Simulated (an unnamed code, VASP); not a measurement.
# WS2: VASP beside the unnamed code

```
CELL_PARAMETERS angstrom
3.12678 0.00000 0.00000
-1.56339 2.70788 0.00000
0.00000 0.00000 12.16270
ATOMIC_POSITIONS crystal
W 0.33333 0.66667 0.25000
W 0.66667 0.33333 0.75000
S 0.33333 0.66667 0.62158
S 0.66667 0.33333 0.12158
S 0.33333 0.66667 0.87842
S 0.66667 0.33333 0.37842
```

Alike in both runs: functional LDA; k mesh 12 × 12 × 4; occupations gaussian, width 0.02 eV; no spin polarisation.

The unnamed code relaxed the structure, and its values are those at the end. VASP's run is a single point on that final structure, the one shown.

```csv
,VASP,unnamed code
version,VASP 6.6.1,unnamed code
potentials or method,"VASP PAW LDA potentials, release 64 (W_sv, S)","scalar-relativistic, plane waves, PAW"
plane-wave cutoff (eV),520,420
valence electrons in the cell,52,52
```

```csv
,VASP,unnamed code,unnamed code less VASP
gap on the k mesh at the Fermi level (eV),0.85,0.84,-0.010
least direct gap on the mesh (eV),1.89,1.88,-0.012
pressure (GPa),0.4,0.0,-0.41
rms of the force components (eV/Å),0.023,0.001,-0.0227
```

LDA's correlation is that of Perdew and Zunger in VASP and of Perdew and Wang (1992) in the unnamed code.

Neither program's run includes spin-orbit coupling.

Time and hardware:

- unnamed code: 3 s of wall time on 4 threads of an Intel Xeon Platinum 8488C (Sapphire Rapids), started by `dft run input.yaml --threads 4 --pin off --max-ram 8192MiB --backend cpu --events-out ev --progress --plain --runs-dir out`.

Each run was timed once on a host shared with other jobs, which can slow it. The unnamed code's time covers its whole relaxation, of 2 steps. The unnamed code was a development build. These times show the scale of the cost.
